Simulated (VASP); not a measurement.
Set up this calculation in VASP 6.6.1, as the native input.

```
Task                   : relaxation of cell and atoms
Functional             : PBE
Potentials or basis    : VASP PAW PBE potentials, release 64 (Nd_3, Sc_sv, Cl), 4f in core
Cutoff                 : 500 eV
k mesh                 : 4 × 4 × 4
Occupations            : gaussian, width 0.1 eV
Spin                   : no spin polarisation
Dipole correction      : no
Further INCAR settings : ALGO = Normal; EDIFF = 1e-07; IBRION = 2; EDIFFG = -0.04; NSW = 90; ISIF = 3
```

The structure of Nd2ScCl2 lies in POSCAR:

```
Nd2ScCl2
1.0
    2.1329139100     -7.8497655500      0.0000000000
    2.1329139100      7.8497655500      0.0000000000
    0.0000000000      0.0000000000      4.0942231100
Nd Sc Cl
2 1 2
Direct
    0.3624464100      0.6375535900      0.5000000000
    0.6375535900      0.3624464100      0.5000000000
    0.0000000000      0.0000000000      0.0000000000
    0.2000632400      0.7999367600      0.0000000000
    0.7999367600      0.2000632400      0.0000000000
```

The cell was generated, and may not be a known phase.

One way to write it, as run:

INCAR

```
ALGO = Normal
EDIFF = 1E-7
EDIFFG = -0.04
ENCUT = 500
GGA = PE
GGA_COMPAT = F
IBRION = 2
ISIF = 3
ISMEAR = 0
LASPH = T
LCHARG = F
LMAXMIX = 6
LREAL = F
LWAVE = F
NELM = 200
NELMIN = 4
NSW = 90
PREC = Accurate
SIGMA = 0.1
```

KPOINTS

```
k-points
0
Gamma
  4 4 4
```

Potentials or basis: VASP PAW PBE potentials, release 64 (Nd_3, Sc_sv, Cl), 4f in core.

Run with:

```console
$ cat potpaw_PBE.64/Nd_3/POTCAR potpaw_PBE.64/Sc_sv/POTCAR potpaw_PBE.64/Cl/POTCAR > POTCAR
$ mpirun -np 1 vasp_std > vasp.out
```

Results of the run:

```
Relaxed volume                        : 24.49 Å³/atom
Relaxed cell                          : a = 7.820 Å, b = 7.820 Å, c = 3.612 Å, α = 90.00°, β = 90.00°, γ = 146.33°
Space group after relaxing (to 0.1 Å) : Cmmm (No. 65)
Energy gained by relaxing             : 283.6 meV/atom
Ionic steps                           : 9
Pressure after relaxing               : 0.0 GPa
Largest force after relaxing          : 0.038 eV/Å
Band gap on the k mesh                : zero (an odd number of electrons rules out a gap without spin polarisation)
```

Caveat: the k points lie up to 0.43 Å⁻¹ apart in the final cell, too coarse for converged energies and pressures of a metal; spin-orbit coupling is left out, which moves the levels of the heavy elements; the 4f electrons are frozen in the core, so they carry no moment and show no levels; an odd number of electrons without spin polarisation forces a metal; a magnetic or distorted state may lie lower; the run has no spin polarisation.

Run time: 7.2 min on 1 thread of Intel(R) Xeon(R) 6975P-C (Granite Rapids), with other jobs on the host, peak memory 0.38 GiB.
